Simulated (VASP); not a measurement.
# LiCl (Fm-3m) in VASP: single point with PBE

Aim: the single point of LiCl with PBE.

Program: VASP 6.6.1. These are calculated values, not measurements. Logs are shortened: lines on timing, memory, paths and dates and some standing lists are left out, and cuts for length are marked.

### 1 The cell of the first run

It takes space group Fm-3m (No. 225, cubic). The conventional cell has a = 5.103 Å, b = 5.103 Å, c = 5.103 Å, α = 90.00°, β = 90.00°, γ = 90.00°. Li (site symmetry m-3m) has 6 Cl at 2.55 Å within 3.4 Å. Within 3.4 Å of Cl (site symmetry m-3m) lie 6 Li at 2.55 Å.

### 2 Single point, PBE

Input file POSCAR:

```
LiCl
1.0
    0.0000000000      2.5514338100      2.5514338100
    2.5514338100      0.0000000000      2.5514338100
    2.5514338100      2.5514338100      0.0000000000
Li Cl
1 1
Direct
    0.0000000000      0.0000000000      0.0000000000
    0.5000000000      0.5000000000      0.5000000000
```

Input file INCAR.step1:

```
PREC     = Accurate       # precision mode
ENCUT    = 650            # plane-wave cutoff, eV
EDIFF    = 1E-6           # SCF threshold, eV
ISMEAR   = -1             # smearing method
SIGMA    = 0.1            # smearing width, eV
LREAL    = F              # projectors in reciprocal space
LASPH    = T              # aspherical terms in the spheres
NELM     = 120            # most SCF steps
ALGO     = Normal         # electronic algorithm
ISIF     = 2              # what is computed and relaxed
LWAVE    = F              # write WAVECAR
LCHARG   = T              # write CHGCAR
GGA      = PE             # functional
NBANDS   = 12             # bands
GGA_COMPAT= F            
NEDOS    = 2001           # points of the DOS
LORBIT   = 11             # projections on sites
```

Input file KPOINTS.step1:

```
regular mesh
0
Gamma
  9 9 9
```

Input file INCAR.step2:

```
PREC     = Accurate       # precision mode
ENCUT    = 650            # plane-wave cutoff, eV
EDIFF    = 1E-6           # SCF threshold, eV
ISMEAR   = -5             # smearing method
SIGMA    = 0.1            # smearing width, eV
LREAL    = F              # projectors in reciprocal space
LASPH    = T              # aspherical terms in the spheres
NELM     = 120            # most SCF steps
ALGO     = Normal         # electronic algorithm
ISIF     = 2              # what is computed and relaxed
LWAVE    = F              # write WAVECAR
LCHARG   = F              # write CHGCAR
GGA      = PE             # functional
LORBIT   = 11             # projections on sites
NEDOS    = 1001           # points of the DOS
ICHARG   = 11             # starting density
GGA_COMPAT= F
```

Input file KPOINTS.step2:

```
regular mesh
0
Gamma
  14 14 14
```

Potentials or basis: VASP PAW PBE potentials, release 64 (Li_sv, Cl).

Launch:

```
> cat potpaw_PBE.64/Li_sv/POTCAR potpaw_PBE.64/Cl/POTCAR > POTCAR
> cp INCAR.step1 INCAR
> cp KPOINTS.step1 KPOINTS
> mpirun -np 1 vasp_std > vasp.out
> cp INCAR.step2 INCAR
> cp KPOINTS.step2 KPOINTS
> mpirun -np 1 vasp_std > vasp.out
```

OUTCAR:

```text
PREC = Accurate
   ENCUT = 650
   EDIFF = 1E-6
   ISMEAR = -5
   LREAL = F
   LASPH = T
   NELM = 120
   ISIF = 2
   GGA = PE
   LORBIT = 11
   ICHARG = 11

 ion  position               nearest neighbor table
   1  0.000  0.000  0.000-   2 2.55   2 2.55   2 2.55   2 2.55   2 2.55   2 2.55
   2  0.500  0.500  0.500-   1 2.55   1 2.55   1 2.55   1 2.55   1 2.55   1 2.55

  LATTYP: Found a face centered cubic cell.
 ALAT       =     5.1028676200

  Lattice vectors:

 A1 = (   0.0000000000,   2.5514338100,   2.5514338100)
 A2 = (   2.5514338100,   0.0000000000,   2.5514338100)
 A3 = (   2.5514338100,   2.5514338100,   0.0000000000)

Analysis of symmetry for initial positions (statically):
=====================================================================
 Subroutine PRICEL returns:
 Original cell was already a primitive cell.

 Routine SETGRP: Setting up the symmetry group for a
 face centered cubic supercell.

 Subroutine GETGRP returns: Found 48 space group operations
 (whereof 48 operations were pure point group operations)
 out of a pool of 48 trial point group operations.

The static configuration has the point symmetry O_h .

Analysis of symmetry for dynamics (positions and initial velocities):
=====================================================================
 Subroutine PRICEL returns:
 Original cell was already a primitive cell.

 Routine SETGRP: Setting up the symmetry group for a
 face centered cubic supercell.

 Subroutine GETGRP returns: Found 48 space group operations
 (whereof 48 operations were pure point group operations)
 out of a pool of 48 trial point group operations.

The dynamic configuration has the point symmetry O_h .

 Subroutine INISYM returns: Found 48 space group operations
 (whereof 48 operations are pure point group operations),
 and found     1 'primitive' translations

----------------------------------------------------------------------------------------

                                     Primitive cell

  volume of cell :      33.2187

  direct lattice vectors                    reciprocal lattice vectors
     0.000000000  2.551433810  2.551433810    -0.195968243  0.195968243  0.195968243
     2.551433810  0.000000000  2.551433810     0.195968243 -0.195968243  0.195968243
     2.551433810  2.551433810  0.000000000     0.195968243  0.195968243 -0.195968243

  length of vectors
     3.608272298  3.608272298  3.608272298     0.339426953  0.339426953  0.339426953

  position of ions in fractional coordinates (direct lattice)
     0.000000000  0.000000000  0.000000000
     0.500000000  0.500000000  0.500000000

  ion indices of the primitive-cell ions
   primitive index   ion index
                 1           1
                 2           2

----------------------------------------------------------------------------------------

 KPOINTS: regular mesh

Automatic generation of k-mesh.
 Grid dimensions read from file:
 generate k-points for:   14   14   14

 Generating k-lattice:

  Cartesian coordinates                     Fractional coordinates (reciprocal lattice)
    -0.013997732  0.013997732  0.013997732     0.071428571  0.000000000  0.000000000
     0.013997732 -0.013997732  0.013997732     0.000000000  0.071428571  0.000000000
     0.013997732  0.013997732 -0.013997732     0.000000000  0.000000000  0.071428571

  Length of vectors
     0.024244782  0.024244782  0.024244782

  Shift w.r.t. Gamma in fractional coordinates (k-lattice)
     0.000000000  0.000000000  0.000000000

 TETIRR: Found    389 inequivalent tetrahedra from    16464

 Subroutine IBZKPT returns following result:
 ===========================================

 Found    104 irreducible k-points:

 Following reciprocal coordinates:
            Coordinates               Weight
  0.000000  0.000000  0.000000      1.000000
  0.071429  0.000000  0.000000      8.000000
  0.142857  0.000000  0.000000      8.000000
  0.214286  0.000000  0.000000      8.000000
  0.285714  0.000000  0.000000      8.000000
  0.357143  0.000000  0.000000      8.000000
[... 16 lines left out ...]
  0.214286  0.142857  0.000000     24.000000
  0.285714  0.142857  0.000000     24.000000
 [... further k-points ...]
   k-points           NKPTS =    104   k-points in BZ     NKDIM =    104   number of bands    NBANDS=      9
   number of dos      NEDOS =   1001   number of ions     NIONS =      2
   total plane-waves  NPLWV =  27000
   dimension x,y,z NGX =    30 NGY =   30 NGZ =   30
   dimension x,y,z NGXF=    60 NGYF=   60 NGZF=   60
   ions per type =               1   1
   NGX,Y,Z   is equivalent  to a cutoff of  13.82, 13.82, 13.82 a.u.
   NGXF,Y,Z  is equivalent  to a cutoff of  27.64, 27.64, 27.64 a.u.
 SYSTEM =  unknown system
   PREC   = accura    normal or accurate (medium, high low for compatibility)
   ISTART =      0    job   : 0-new  1-cont  2-samecut
   ICHARG =     11    charge: 1-file 2-atom 10-const
   ISPIN  =      1    spin polarized calculation?
   LNONCOLLINEAR =      F non collinear calculations
   LSORBIT =      F    spin-orbit coupling
   LASPH  =      T    aspherical Exc in radial PAW
   ENCUT  =  650.0 eV  47.77 Ry    6.91 a.u.   7.50  7.50  7.50*2*pi/ulx,y,z
   NELM   =    120;   NELMIN=  2; NELMDL=  0     # of ELM steps
   EDIFF  = 0.1E-05   stopping-criterion for ELM
   LREAL  =      F    real-space projection
   EDIFFG = 0.1E-04   stopping-criterion for IOM
   NSW    =      0    number of steps for IOM
   IBRION =     -1    ionic relax: 0-MD 1-quasi-New 2-CG
   NFREE  =      0    steps in history (QN), initial steepest desc. (CG)
   ISIF   =      2    stress and relaxation
   ISYM   =      2    0-nonsym 1-usesym 2-fastsym
   POTIM  = 0.5000    time-step for ionic-motion
   TEBEG  =    0.0;   TEEND  =   0.0 temperature during run
   PSTRESS=    0.0 pullay stress
   NELECT =      10.0000    total number of electrons
   NUPDOWN=      -1.0000    fix difference up-down
   EMIN   =  10.00;   EMAX   =-10.00  energy-range for DOS
   EFERMI =   0.00;   METHOD = LEGACY
   ISMEAR =    -5;   SIGMA  =   0.10  broadening in eV -4-tet -1-fermi 0-gaus
   EFERMI_NEDOS =   21; number of points for ismear=-14 and -15
   IALGO  =     38    algorithm
   IMIX   =      4    mixing-type and parameters
     AMIX     =   0.40;   BMIX     =  1.00
     AMIX_MAG =   1.60;   BMIX_MAG =  1.00
  volume/ion in A,a.u.               =      16.61       112.09
  Fermi-wavevector in a.u.,A,eV,Ry     =   1.097187  2.073382 16.378947  1.203819
  Thomas-Fermi vector in A             =   2.233542
   LORBIT       =     11    0 simple, 1 ext, 2 COOP (PROOUT), +10 PAW based schemes
   GGA     = PE    functional components
   LHFCALC =     F    Hartree Fock is set to
   AEXX    =    0.0000 exact exchange contribution
   IVDW    =     0    specifies the selected vdW correction
   LEPSILON=     F    determine dielectric tensor
   LRPA    =     F    only Hartree local field effects (RPA)
 non-spin polarized calculation
 Fermi weights with tetrahedron method with Bloechl corrections
  energy-cutoff  :      650.00
  volume of cell :       33.22
 maximum number of plane-waves:      1268
 NGX is ok and might be reduce to    30

 number of electron       9.9999999 magnetization

 Free energy of the ion-electron system (eV)
  ---------------------------------------------------
  ext. energy  EPLUGINS =         0.00000000
  ---------------------------------------------------
  free energy    TOTEN  =        -7.38271900 eV

  energy without entropy =       -7.38271900  energy(sigma->0) =       -7.38271900

 E-fermi :   0.7489     XC(G=0):  -8.7983

 val. band max:        0.7008864625   @ k =  -0.0714   0.0714   0.0000
 cond. band min:       7.1270343373   @ k =   0.0000   0.0000   0.0000
 fundamental gap:      6.4261478748
 Fermi energy:         0.7489261853

 k-point     1 :       0.0000    0.0000    0.0000
  band No.  band energies     occupation
      1     -42.7938      2.00000
      2     -12.7545      2.00000
      3       0.6974      2.00000
      4       0.6974      2.00000
      5       0.6974      2.00000
      6       7.1270      0.00000
      7      12.6490      0.00000
      8      12.6490      0.00000
      9      12.6490      0.00000

 k-point     2 :       0.0714    0.0000    0.0000
  band No.  band energies     occupation
      1     -42.7936      2.00000
      2     -12.7284      2.00000
      3       0.5070      2.00000
      4       0.6830      2.00000
      5       0.6830      2.00000
      6       7.3018      0.00000
      7      12.3002      0.00000
      8      12.6813      0.00000
      9      12.6813      0.00000

 k-point     3 :       0.1429    0.0000    0.0000
  band No.  band energies     occupation
      1     -42.7933      2.00000
      2     -12.6537      2.00000
      3       0.0198      2.00000
      4       0.6434      2.00000
      5       0.6434      2.00000
      6       7.6878      0.00000
      7      11.7568      0.00000
      8      12.4377      0.00000
      9      12.4377      0.00000

 k-point     4 :       0.2143    0.0000    0.0000
  band No.  band energies     occupation
      1     -42.7927      2.00000
      2     -12.5416      2.00000
      3      -0.6007      2.00000
      4       0.5884      2.00000
      5       0.5884      2.00000
      6       7.9642      0.00000
      7      11.6018      0.00000
      8      11.7551      0.00000
      9      11.7551      0.00000
[... 205 lines left out ...]
 k-point    22 :       0.1429    0.1429    0.0000
  band No.  band energies     occupation
      1     -42.7931      2.00000
      2     -12.6186      2.00000
      3       0.0860      2.00000
      4       0.4582      2.00000
      5       0.4582      2.00000
      6       8.0390      0.00000
      7      11.4415      0.00000
      8      11.8736      0.00000
      9      12.7921      0.00000

 k-point    23 :       0.2143    0.1429    0.0000
  band No.  band energies     occupation
      1     -42.7927      2.00000
      2     -12.5333      2.00000
      3      -0.3372      2.00000
      4       0.3536      2.00000
      5       0.3915      2.00000
      6       8.4785      0.00000
      7      11.0126      0.00000
      8      11.2196      0.00000
      9      12.7198      0.00000

 k-point    24 :       0.2857    0.1429    0.0000
  band No.  band energies     occupation
      1     -42.7921      2.00000
      2     -12.4183      2.00000
      3      -0.8789      2.00000
      4       0.2687      2.00000
      5       0.3093      2.00000
      6       8.7419      0.00000
      7      10.6700      0.00000
      8      10.9404      0.00000
      9      12.2810      0.00000

 [... further k-points ...]

------------------------ aborting loop because EDIFF is reached ----------------------------------------

  FORCE on cell =-STRESS in cart. coord.  units (eV):
  Direction    XX          YY          ZZ          XY          YZ          ZX
  --------------------------------------------------------------------------------------
  -------------------------------------------------------------------------------------
  Total        0.1693472      0.1693472      0.1693472      0.0000000      0.0000000      0.0000000
  in kB        8.1678112      8.1678112      8.1678112      0.0000000      0.0000000      0.0000000
  external PRESSURE =       8.1678112 kB  Pullay stress =       0.0000000 kB

 VOLUME and BASIS-vectors are now :
 -----------------------------------------------------------------------------
  energy-cutoff  :      650.00
  volume of cell :       33.22
      direct lattice vectors                 reciprocal lattice vectors
     0.000000000  2.551433810  2.551433810    -0.195968243  0.195968243  0.195968243
     2.551433810  0.000000000  2.551433810     0.195968243 -0.195968243  0.195968243
     2.551433810  2.551433810  0.000000000     0.195968243  0.195968243 -0.195968243

 POSITION                                       TOTAL-FORCE (eV/Angst)
 -----------------------------------------------------------------------------------
      0.00000      0.00000      0.00000         0.000000     -0.000000      0.000000
      2.55143      2.55143      2.55143        -0.000000      0.000000     -0.000000
 -----------------------------------------------------------------------------------
    total drift:                               -0.000000     -0.000000      0.000000

  FREE ENERGIE OF THE ION-ELECTRON SYSTEM (eV)
  ---------------------------------------------------
  free  energy   TOTEN  =        -7.3827190012 eV

  energy  without entropy=       -7.3827190012  energy(sigma->0) =       -7.38271900

 total charge

# of ion       s       p       d       tot
------------------------------------------
    1        2.007   0.035   0.000   2.042
    2        1.590   3.595   0.000   5.185
--------------------------------------------------
tot          3.597   3.630   0.000   7.227
```

It took 43 s on 1 thread of Intel Xeon 8481C, shared host; peak memory 0.18 GiB.

Results:

| Quantity | Value |
| --- | --- |
| Valence electrons inside the program's atomic spheres | Li 2.04; Cl 5.18 |
